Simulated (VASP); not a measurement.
# PtSO (P3m1) in VASP: relaxation of cell and atoms with PBE

Aim: the relaxation of cell and atoms of PtSO with PBE.

All numbers are computed with VASP 6.6.1; they aren't measurements. Logs are shortened: lines on timing, memory, paths and dates and some standing lists are left out, and cuts for length are marked.

**1. The cell of the first run**

The structure is trigonal, space group P3m1 (No. 156). The conventional cell has a = 3.377 Å, b = 3.377 Å, c = 4.874 Å, α = 90.00°, β = 90.00°, γ = 120.00°. Within 2.9 Å of Pt (site symmetry 3m) lie 3 O at 2.19 Å and 3 S at 2.29 Å. S (site symmetry 3m) has 3 Pt at 2.29 Å and 3 O at 2.93 Å within 3.0 Å. O (site symmetry 3m) has 3 Pt at 2.19 Å and 3 S at 2.93 Å within 3.0 Å.

**2. Relaxation of cell and atoms, PBE**

INCAR

```
  ALGO = Normal
  EDIFF = 1E-7
  EDIFFG = -0.001
  ENCUT = 600
  GGA = PE
  GGA_COMPAT = F
  IBRION = 2
  ISIF = 3
  ISMEAR = 0
  LASPH = T
  LCHARG = F
  LREAL = F
  LWAVE = F
  NELM = 120
  NELMIN = 4
  NSW = 80
  PREC = Accurate
  SIGMA = 0.01
```

KPOINTS

```
k-points
0
Gamma
  9 9 6
```

POSCAR

```
PtSO
1.0
    3.3772675703      0.0000000000      0.0000000000
   -1.6886337851      2.9247995113      0.0000000000
    0.0000000000      0.0000000000      4.8740203307
Pt S O
1 1 1
Direct
    0.3333333333      0.6666666667     -0.0140292139
    0.6666666667      0.3333333333      0.2318159692
    0.0000000000      0.0000000000      0.7822132447
```

Potentials or basis: VASP PAW PBE potentials, release 64 (Pt_sv_GW, S, O).

The run is started by

```
> cat potpaw_PBE.64/Pt_sv_GW/POTCAR potpaw_PBE.64/S/POTCAR potpaw_PBE.64/O/POTCAR > POTCAR
> mpirun -np 1 vasp_std > vasp.out
```

OUTCAR:

```text
EDIFF = 1E-7
   EDIFFG = -0.001
   ENCUT = 600
   GGA = PE
   IBRION = 2
   ISIF = 3
   ISMEAR = 0
   LASPH = T
   LREAL = F
   NELM = 120
   NELMIN = 4
   NSW = 80
   PREC = Accurate

 ion  position               nearest neighbor table
   1  0.333  0.667  0.986-   3 2.19   3 2.19   3 2.19   2 2.29   2 2.29   2 2.29
   2  0.667  0.333  0.232-   1 2.29   1 2.29   1 2.29
   3  0.000  0.000  0.782-   1 2.19   1 2.19   1 2.19

  LATTYP: Found a hexagonal cell.
 ALAT       =     3.3772675703
 C/A-ratio  =     1.4431845358

  Lattice vectors:

 A1 = (   3.3772675703,   0.0000000000,   0.0000000000)
 A2 = (  -1.6886337851,   2.9247995113,   0.0000000000)
 A3 = (   0.0000000000,   0.0000000000,   4.8740203307)

Analysis of symmetry for initial positions (statically):
=====================================================================
 Subroutine PRICEL returns:
 Original cell was already a primitive cell.

 Routine SETGRP: Setting up the symmetry group for a
 hexagonal supercell.

 Subroutine GETGRP returns: Found  6 space group operations
 (whereof  6 operations were pure point group operations)
 out of a pool of 24 trial point group operations.

The static configuration has the point symmetry C_3v.

Analysis of symmetry for dynamics (positions and initial velocities):
=====================================================================
 Subroutine PRICEL returns:
 Original cell was already a primitive cell.

 Routine SETGRP: Setting up the symmetry group for a
 hexagonal supercell.

 Subroutine GETGRP returns: Found  6 space group operations
 (whereof  6 operations were pure point group operations)
 out of a pool of 24 trial point group operations.

The dynamic configuration has the point symmetry C_3v.

 Subroutine INISYM returns: Found  6 space group operations
 (whereof  6 operations are pure point group operations),
 and found     1 'primitive' translations

----------------------------------------------------------------------------------------

                                     Primitive cell

  volume of cell :      48.1447

  direct lattice vectors                    reciprocal lattice vectors
     3.377267570  0.000000000  0.000000000     0.296097357  0.170951889  0.000000000
    -1.688633785  2.924799511  0.000000000     0.000000000  0.341903777  0.000000000
     0.000000000  0.000000000  4.874020331     0.000000000  0.000000000  0.205169436

  length of vectors
     3.377267570  3.377267570  4.874020331     0.341903777  0.341903777  0.205169436

  position of ions in fractional coordinates (direct lattice)
     0.333333333  0.666666667  0.985970786
     0.666666667  0.333333333  0.231815969
     0.000000000  0.000000000  0.782213245

  ion indices of the primitive-cell ions
   primitive index   ion index
                 1           1
                 2           2
                 3           3

----------------------------------------------------------------------------------------

 KPOINTS: k-points

Automatic generation of k-mesh.
 Grid dimensions read from file:
 generate k-points for:    9    9    6

 Generating k-lattice:

  Cartesian coordinates                     Fractional coordinates (reciprocal lattice)
     0.032899706  0.018994654  0.000000000     0.111111111  0.000000000  0.000000000
     0.000000000  0.037989309  0.000000000     0.000000000  0.111111111  0.000000000
     0.000000000  0.000000000  0.034194906     0.000000000  0.000000000  0.166666667

  Length of vectors
     0.037989309  0.037989309  0.034194906

  Shift w.r.t. Gamma in fractional coordinates (k-lattice)
     0.000000000  0.000000000  0.000000000

 Subroutine IBZKPT returns following result:
 ===========================================

 Found     62 irreducible k-points:

 Following reciprocal coordinates:
            Coordinates               Weight
  0.000000  0.000000  0.000000      1.000000
  0.111111 -0.000000  0.000000      6.000000
  0.222222  0.000000  0.000000      6.000000
  0.333333  0.000000  0.000000      6.000000
  0.444444  0.000000  0.000000      6.000000
  0.111111  0.111111  0.000000      6.000000
[... 16 lines left out ...]
  0.222222  0.111111  0.166667     12.000000
 -0.111111  0.333333  0.166667     12.000000
 [... further k-points ...]
   k-points           NKPTS =     62   k-points in BZ     NKDIM =     62   number of bands    NBANDS=     19
   number of dos      NEDOS =    301   number of ions     NIONS =      3
   total plane-waves  NPLWV =  31360
   dimension x,y,z NGX =    28 NGY =   28 NGZ =   40
   dimension x,y,z NGXF=    56 NGYF=   56 NGZF=   80
   ions per type =               1   1   1
   NGX,Y,Z   is equivalent  to a cutoff of  13.78, 13.78, 13.64 a.u.
   NGXF,Y,Z  is equivalent  to a cutoff of  27.57, 27.57, 27.29 a.u.
 SYSTEM =  unknown system
   PREC   = accura    normal or accurate (medium, high low for compatibility)
   ISTART =      0    job   : 0-new  1-cont  2-samecut
   ICHARG =      2    charge: 1-file 2-atom 10-const
   ISPIN  =      1    spin polarized calculation?
   LNONCOLLINEAR =      F non collinear calculations
   LSORBIT =      F    spin-orbit coupling
   LASPH  =      T    aspherical Exc in radial PAW
   ENCUT  =  600.0 eV  44.10 Ry    6.64 a.u.   6.75  6.75  9.73*2*pi/ulx,y,z
   NELM   =    120;   NELMIN=  4; NELMDL= -5     # of ELM steps
   EDIFF  = 0.1E-06   stopping-criterion for ELM
   LREAL  =      F    real-space projection
   EDIFFG = -.1E-02   stopping-criterion for IOM
   NSW    =     80    number of steps for IOM
   IBRION =      2    ionic relax: 0-MD 1-quasi-New 2-CG
   NFREE  =      1    steps in history (QN), initial steepest desc. (CG)
   ISIF   =      3    stress and relaxation
   ISYM   =      2    0-nonsym 1-usesym 2-fastsym
   POTIM  = 0.5000    time-step for ionic-motion
   TEBEG  =    0.0;   TEEND  =   0.0 temperature during run
   PSTRESS=    0.0 pullay stress
   NELECT =      30.0000    total number of electrons
   NUPDOWN=      -1.0000    fix difference up-down
   EMIN   =  10.00;   EMAX   =-10.00  energy-range for DOS
   EFERMI =   0.00;   METHOD = LEGACY
   ISMEAR =     0;   SIGMA  =   0.01  broadening in eV -4-tet -1-fermi 0-gaus
   EFERMI_NEDOS =   21; number of points for ismear=-14 and -15
   IALGO  =     38    algorithm
   IMIX   =      4    mixing-type and parameters
     AMIX     =   0.40;   BMIX     =  1.00
     AMIX_MAG =   1.60;   BMIX_MAG =  1.00
  volume/ion in A,a.u.               =      16.05       108.30
  Fermi-wavevector in a.u.,A,eV,Ry     =   1.398295  2.642395 26.602522  1.955230
  Thomas-Fermi vector in A             =   2.521467
   LORBIT       =      0    0 simple, 1 ext, 2 COOP (PROOUT), +10 PAW based schemes
   GGA     = PE    functional components
   LHFCALC =     F    Hartree Fock is set to
   AEXX    =    0.0000 exact exchange contribution
   IVDW    =     0    specifies the selected vdW correction
   LEPSILON=     F    determine dielectric tensor
   LRPA    =     F    only Hartree local field effects (RPA)
 conjugate gradient relaxation of ions
 non-spin polarized calculation
 Gauss-broadening in eV      SIGMA  =   0.01
  energy-cutoff  :      600.00
  volume of cell :       48.14
 maximum number of plane-waves:      1627
 NGX is ok and might be reduce to    28
   NGX = 13   NGY = 13   NGZ = 19

--------------------------------------- Ionic step        1  -------------------------------------------

 number of electron      29.9999998 magnetization

 Free energy of the ion-electron system (eV)
  ---------------------------------------------------
  ext. energy  EPLUGINS =         0.00000000
  ---------------------------------------------------
  free energy    TOTEN  =       -16.26132251 eV

  energy without entropy =      -16.26132251  energy(sigma->0) =      -16.26132251

------------------------ aborting loop because EDIFF is reached ----------------------------------------

  FORCE on cell =-STRESS in cart. coord.  units (eV):
  Direction    XX          YY          ZZ          XY          YZ          ZX
  --------------------------------------------------------------------------------------
  -------------------------------------------------------------------------------------
  Total       -0.1636476     -0.1636476     -0.1544360     -0.0000000      0.0000000     -0.0000000
  in kB       -5.4459220     -5.4459220     -5.1393755     -0.0000000      0.0000000     -0.0000000
  external PRESSURE =      -5.3437398 kB  Pullay stress =       0.0000000 kB
[... 92 lines left out ...]
  FREE ENERGIE OF THE ION-ELECTRON SYSTEM (eV)
  ---------------------------------------------------
  free  energy   TOTEN  =       -16.2616279356 eV

  energy  without entropy=      -16.2616279356  energy(sigma->0) =      -16.26162794

[... ionic steps 4 to 32 ...]

--------------------------------------- Ionic step       33  -------------------------------------------

 number of electron      29.9999997 magnetization

------------------------ aborting loop because EDIFF is reached ----------------------------------------

  FORCE on cell =-STRESS in cart. coord.  units (eV):
  Direction    XX          YY          ZZ          XY          YZ          ZX
  --------------------------------------------------------------------------------------
  -------------------------------------------------------------------------------------
  Total        0.0002827      0.0002827     -0.0014961      0.0000000      0.0000000     -0.0000000
  in kB        0.0096650      0.0096650     -0.0511513      0.0000000      0.0000000     -0.0000000
  external PRESSURE =      -0.0106071 kB  Pullay stress =       0.0000000 kB
[... 59 lines left out ...]
  energy  without entropy=      -16.2634370365  energy(sigma->0) =      -16.26343704

--------------------------------------- Ionic step       35  -------------------------------------------

 number of electron      29.9999997 magnetization

 Free energy of the ion-electron system (eV)
  ---------------------------------------------------
  ext. energy  EPLUGINS =         0.00000000
  ---------------------------------------------------
  free energy    TOTEN  =       -16.26343708 eV

  energy without entropy =      -16.26343708  energy(sigma->0) =      -16.26343708

 E-fermi :   5.2502     XC(G=0): -10.8472

 val. band max:        5.0919822724   @ k =   0.0000   0.2222   0.3333
 cond. band min:       5.9674742366   @ k =   0.3333   0.3333   0.0000
 fundamental gap:      0.8754919642
 Fermi energy:         5.2501891729

 k-point     1 :       0.0000    0.0000    0.0000
  band No.  band energies     occupation
      1     -94.0218      2.00000
      2     -48.1622      2.00000
      3     -48.1622      2.00000
      4     -48.0208      2.00000
      5     -12.5633      2.00000
      6      -8.6612      2.00000
[... 11 lines left out ...]
     18       9.5168      0.00000
     19      12.1039      0.00000
[... 489 lines left out ...]
      3     -48.1701      2.00000
      4     -48.0172      2.00000
      5     -12.1828      2.00000
      6      -8.4891      2.00000
[... 11 lines left out ...]
     18      12.0981      0.00000
     19      13.4314      0.00000

 [... further k-points ...]

------------------------ aborting loop because EDIFF is reached ----------------------------------------

  FORCE on cell =-STRESS in cart. coord.  units (eV):
  Direction    XX          YY          ZZ          XY          YZ          ZX
  --------------------------------------------------------------------------------------
  -------------------------------------------------------------------------------------
  Total       -0.0007317     -0.0007317      0.0010932     -0.0000000     -0.0000000      0.0000000
  in kB       -0.0250141     -0.0250141      0.0373720     -0.0000000     -0.0000000      0.0000000
  external PRESSURE =      -0.0042187 kB  Pullay stress =       0.0000000 kB
[... 18 lines left out ...]
  FREE ENERGIE OF THE ION-ELECTRON SYSTEM (eV)
  ---------------------------------------------------
  free  energy   TOTEN  =       -16.2634370800 eV

  energy  without entropy=      -16.2634370800  energy(sigma->0) =      -16.26343708

 reached required accuracy - stopping structural energy minimisation
```

It took 14 min on 1 thread of AMD EPYC 7R43 (Zen 3), shared host; peak memory 0.28 GiB.

What came out:

| Quantity | Value |
| --- | --- |
| Free energy | -16.2634 eV |
| Relaxed volume | 15.62 Å³/atom |
| Relaxed cell | a = 3.374 Å, b = 3.374 Å, c = 4.754 Å, α = 90.00°, β = 90.00°, γ = 120.00° |
| Space group after relaxing (to 0.1 Å) | P3m1 (No. 156) |
| Energy gained by relaxing | 0.7 meV/atom |
| Ionic steps | 35 |
| Pressure after relaxing | 0.0 GPa |
| Band gap on the k mesh | 0.88 eV (least direct gap 1.50 eV) |

Step by step:
```
step  energy change (eV)  largest force (eV/Å)  pressure (GPa)  volume (Å³)
   1              0.0000                0.0547           -0.53        48.14
   2              0.0003                0.1515            0.74        47.77
   3             -0.0003                0.0427           -0.02        47.99
   4             -0.0005                0.0396           -0.02        47.94
   5             -0.0009                0.0299           -0.03        47.78
   6             -0.0014                0.0475           -0.06        47.45
   7             -0.0015                0.0200           -0.06        47.39
   8             -0.0017                0.0762           -0.03        47.18
   9             -0.0019                0.0688            0.01        47.12
  10             -0.0020                0.0460            0.12        46.94
  11             -0.0020                0.0428            0.15        46.90
  12             -0.0021                0.0182            0.00        46.92
  13             -0.0021                0.0086           -0.06        46.93
  14             -0.0021                0.0092           -0.05        46.93
  15             -0.0021                0.0082           -0.01        46.92
  16             -0.0021                0.0126            0.01        46.91
  17             -0.0021                0.0073            0.00        46.91
  18             -0.0021                0.0016           -0.01        46.91
  19             -0.0021                0.0011           -0.01        46.91
  20             -0.0021                0.0014           -0.01        46.90
  21             -0.0021                0.0041            0.02        46.89
  22             -0.0021                0.0042            0.02        46.89
  23             -0.0021                0.0044            0.02        46.89
  24             -0.0021                0.0046            0.02        46.89
  25             -0.0021                0.0051            0.02        46.88
  26             -0.0021                0.0062            0.03        46.87
  27             -0.0021                0.0054            0.03        46.87
  28             -0.0021                0.0049            0.00        46.87
  29             -0.0021                0.0050           -0.04        46.87
  30             -0.0021                0.0047           -0.02        46.87
  31             -0.0021                0.0048           -0.01        46.87
  32             -0.0021                0.0023           -0.02        46.87
  33             -0.0021                0.0036            0.00        46.86
  34             -0.0021                0.0019            0.00        46.86
  35             -0.0021                0.0004            0.00        46.87
```

Final structure:
```
CELL_PARAMETERS angstrom
3.37401 0.00000 0.00000
-1.68701 2.92198 0.00000
0.00000 0.00000 4.75363
ATOMIC_POSITIONS crystal
Pt 0.33333 0.66667 0.98596
S 0.66667 0.33333 0.23791
O 0.00000 0.00000 0.77613
```

Caveat: spin-orbit coupling is left out, which moves the levels of the heavy elements; an odd mesh through Γ misses points on the zone boundary, where band edges can lie.
